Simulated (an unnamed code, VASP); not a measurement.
**C: VASP beside the unnamed code**

Contents of INCAR:

```
SYSTEM = C
ALGO = Normal ; EDIFF = 1E-7
ENCUT = 520 ; GGA = PE
ISIF = 2 ; ISMEAR = 0
LASPH = .TRUE. ; LCHARG = .FALSE.
LREAL = Auto ; LWAVE = .FALSE.
NBANDS = 43 ; NELM = 80
PREC = Accurate ; SIGMA = 0.05
```

The input KPOINTS:

```
k-points
0
G
  6 6 6
  0 0 0
```

Contents of POSCAR:

```
C
1.0
    3.5715485858      0.0000000000     -3.5715485858
    0.0000000000      3.5715485858     -3.5715485858
    3.5715485858      3.5715485858      0.0000000000
C
15
Direct
    0.2500000000      0.2500000000      0.2500000000
    0.2500000000      0.7500000000      0.7500000000
    0.2500000000      0.7500000000      0.2500000000
    0.7500000000      0.2500000000      0.7500000000
    0.7500000000      0.2500000000      0.2500000000
    0.7500000000      0.7500000000      0.7500000000
    0.7500000000      0.7500000000      0.2500000000
    0.1250000000      0.1250000000      0.1250000000
    0.1250000000      0.1250000000      0.6250000000
    0.1250000000      0.6250000000      0.1250000000
    0.2118819881      0.4843750000      0.6518715060
    0.6250000000      0.1250000000      0.1250000000
    0.6250000000      0.1250000000      0.6250000000
    0.6250000000      0.6250000000      0.1250000000
    0.6250000000      0.6250000000      0.6250000000
```

Input for the unnamed code:

```yaml
crystal:
  lattice:
    - [3.5715485858, 0.0, -3.5715485858]
    - [0.0, 3.5715485858, -3.5715485858]
    - [3.5715485858, 3.5715485858, 0.0]
  atoms:
    - { symbol: C, position: [0.25, 0.25, 0.25] }
    - { symbol: C, position: [0.25, 0.75, 0.75] }
    - { symbol: C, position: [0.25, 0.75, 0.25] }
    - { symbol: C, position: [0.75, 0.25, 0.75] }
    - { symbol: C, position: [0.75, 0.25, 0.25] }
    - { symbol: C, position: [0.75, 0.75, 0.75] }
    - { symbol: C, position: [0.75, 0.75, 0.25] }
    - { symbol: C, position: [0.125, 0.125, 0.125] }
    - { symbol: C, position: [0.125, 0.125, 0.625] }
    - { symbol: C, position: [0.125, 0.625, 0.125] }
    - { symbol: C, position: [0.2118819881, 0.484375, 0.651871506] }
    - { symbol: C, position: [0.625, 0.125, 0.125] }
    - { symbol: C, position: [0.625, 0.125, 0.625] }
    - { symbol: C, position: [0.625, 0.625, 0.125] }
    - { symbol: C, position: [0.625, 0.625, 0.625] }
basis:
  ecutwfc: 420
kpoints:
  mp_grid: { grid: [6, 6, 6] }
hamiltonian:
  xc: pbe
  pseudopotentials: { kind: paw, paw: { folder: soft_1 } }
scf:
  occupations: { method: gaussian, width: 0.05 }
output:
  forces: true
  stress: true
  eigenvalues: true
  write_density: true
  write_potential: true
  elf: true
  volumetric_format: npy
```

Change from the starting cell: C vacancy; atom 11 moved 0.375 of the way to it and -0.175 Å across, host rigid.

Alike in both runs: task single point; functional PBE; k mesh 6 × 6 × 6; occupations gaussian, width 0.05 eV; no spin polarisation.

|  | VASP | unnamed code |
| --- | --- | --- |
| version | VASP 6.6.1 | unnamed code |
| potentials or method | VASP PAW PBE potentials, release 64 (C) | scalar-relativistic, plane waves, PAW |
| plane-wave cutoff (eV) | 520 | 420 |
| valence electrons in the cell | 60 | 60 |

```csv
,VASP,unnamed code,unnamed code less VASP
gap on the k mesh at the Fermi level (eV),none,none,-
pressure (GPa),-10.0,-10.9,-0.87
"traceless stress, the component that is largest in VASP (GPa)",14.15,14.17,+0.022
rms of the force components (eV/Å),1.376,1.383,+0.0066
```

Atom by atom the forces differ by 0.009 eV/Å (rms over components). A gap of «none» marks a metal or a gap that the smearing closes. With one functional, cell and mesh, what is left measures potentials, basis and numerics.

Cost of the runs:

|  | VASP | unnamed code |
| --- | --- | --- |
| wall time | not given | 5.9 s |
| run on | 1 core | 4 threads |
| processor | Intel Xeon 8259CL | Intel Xeon Platinum 8488C (Sapphire Rapids) |
| launch command | `mpirun -np 1 vasp_std > vasp.out` | `dft run input.yaml --threads 4 --pin off --max-ram 8192MiB --backend cpu --events-out ev --progress --plain --runs-dir out` |

Each run was timed once on a host shared with other jobs, which can slow it. A run may also have computed things that aren't shown. The unnamed code was a development build.
